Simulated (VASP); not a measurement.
Wanted: the native input for a VASP 6.6.1 run.

| Item | Value |
| --- | --- |
| Task | single point |
| Functional | PBE |
| Potentials or basis | VASP PAW PBE potentials, release 64 (Cd, Cu, O) |
| Cutoff | 520 eV |
| k mesh | 12 × 12 × 4 |
| Occupations | gaussian, width 0.1 eV |
| Spin | no spin polarisation |
| Dipole correction | no |
| Further INCAR settings | ALGO = Normal; EDIFF = 1e-06; NBANDS = 34 |

The structure of Cd2Cu2O lies in POSCAR:

```
Cd2Cu2O
1.0
    3.2743089826      0.0000000000      0.0000000000
   -1.6371544913      2.8356347587      0.0000000000
    0.0000000000      0.0000000000      8.6713852037
Cd Cu O
2 2 1
Direct
    0.3333333333      0.6666666667      0.1703542677
    0.6666666667      0.3333333333      0.8296457323
    0.6666666667      0.3333333333      0.4054299274
    0.3333333333      0.6666666667      0.5945700726
    0.0000000000      0.0000000000      0.0000000000
```

These files were run (other wordings do the same):

INCAR

```
  ALGO = Normal
  EDIFF = 1E-6
  ENCUT = 520
  GGA = PE
  ISIF = 2
  ISMEAR = 0
  LASPH = True
  LCHARG = True
  LELF = True
  LREAL = False
  LVHAR = True
  LWAVE = False
  NBANDS = 34
  NELM = 60
  PREC = Accurate
  SIGMA = 0.1
```

KPOINTS

```
k-points
0
Gamma
  12 12 4
```

Potentials or basis: VASP PAW PBE potentials, release 64 (Cd, Cu, O).

Launch:

```sh
$ cat potpaw_PBE.64/Cd/POTCAR potpaw_PBE.64/Cu/POTCAR potpaw_PBE.64/O/POTCAR > POTCAR
$ mpirun -np 1 vasp_std > vasp.out
```

It gave:

```json
{
 "Pressure": "-3.4 GPa",
 "Largest force": "0.043 eV/Å",
 "Band gap on the k mesh": "zero (bands 26 and 27 overlap by 2.11 eV)"
}
```

Caveat: the cell stands under tension.

Run time: 58 s on 1 thread of Intel(R) Xeon(R) 6975P-C (Granite Rapids) (shared host), peak memory 0.3 GiB.
